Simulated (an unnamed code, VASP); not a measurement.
## Two plane-wave programs on Ir

```
CELL_PARAMETERS angstrom
0.00000 2.22361 1.39909
2.22361 0.00000 1.39909
2.22361 2.22361 0.00000
ATOMIC_POSITIONS crystal
Ir 0.00000 0.00000 0.00000
```

Alike in both runs: task single point; functional LDA; k mesh 22 × 22 × 22; occupations gaussian, width 0.15 eV; no spin polarisation.

|  | VASP | unnamed code |
| --- | --- | --- |
| version | VASP 6.6.1 | unnamed code |
| potentials or method | VASP PAW LDA potentials, release 64 (Ir_sv_GW) | scalar-relativistic, plane waves, PAW |
| plane-wave cutoff (eV) | 560 | 420 |
| valence electrons in the cell | 17 | 17 |

VASP gave:

| Item | Value |
| --- | --- |
| gap on the k mesh at the Fermi level (eV) | none |
| pressure (GPa) | 10.6 |
| traceless stress, the component that is largest in VASP (GPa) | -24.93 |

Estimate the unnamed code's values.

gap on the k mesh at the Fermi level (eV): none; pressure (GPa): 11.0; traceless stress, the component that is largest in VASP (GPa): -25.28.

LDA's correlation is that of Perdew and Zunger in VASP and of Perdew and Wang (1992) in the unnamed code. A gap of «none» marks a metal or a gap that the smearing closes.

Neither program's run includes spin-orbit coupling.

Cost of the runs:

- unnamed code: 6.8 s of wall time on 1 thread of an AMD EPYC 7R43 (Zen 3), started by `dft run input.yaml --threads 1 --pin off --max-ram 2048MiB --backend cpu --events-out ev --progress --plain --runs-dir out`.

Each run was timed once on a host shared with other jobs, which can slow it. A run may also have computed things that aren't shown. The unnamed code was a development build.
